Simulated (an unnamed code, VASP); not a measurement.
## KF: VASP beside the unnamed code

```
K F
1.0
     0.00000    2.69405    2.69405
     2.69405    0.00000    2.69405
     2.69405    2.69405    0.00000
K F
1 1
Direct
  0.00000 0.00000 0.00000
  0.50000 0.50000 0.50000
```

Alike in both runs: task relaxation of the atoms; functional r2SCAN; k mesh 10 × 10 × 10; occupations fermi-dirac, width 0.02 eV; no spin polarisation.

|  | VASP | unnamed code |
| --- | --- | --- |
| version | VASP 6.6.1 | unnamed code |
| potentials or method | VASP PAW PBE potentials, release 64 (K_sv, F) | PAW plane waves |
| plane-wave cutoff (eV) | 520 | 500 |
| valence electrons in the cell | 16 | 16 |

```csv
,VASP,unnamed code,unnamed code less VASP
"gap on the k mesh at the Fermi level, each at its own relaxed structure (eV)",6.70,6.70,+0.005
```

VASP's potentials were made for PBE, not for r2SCAN. The unnamed code's warnings: stress scf threshold loose.

Noted on VASP's run: the relaxation stopped at its first step, so nothing moved.

Cost of the runs:

- unnamed code: 4.5 s of wall time on 2 threads of an Arm Neoverse V1, started by `dft run input.yaml --threads 2 --pin off --max-ram 5632MiB --backend cpu --events-out ev --progress --plain --runs-dir out`.

Each run was timed once on a shared host, so it is rough. The unnamed code's time covers its whole relaxation. The unnamed code was a development build.
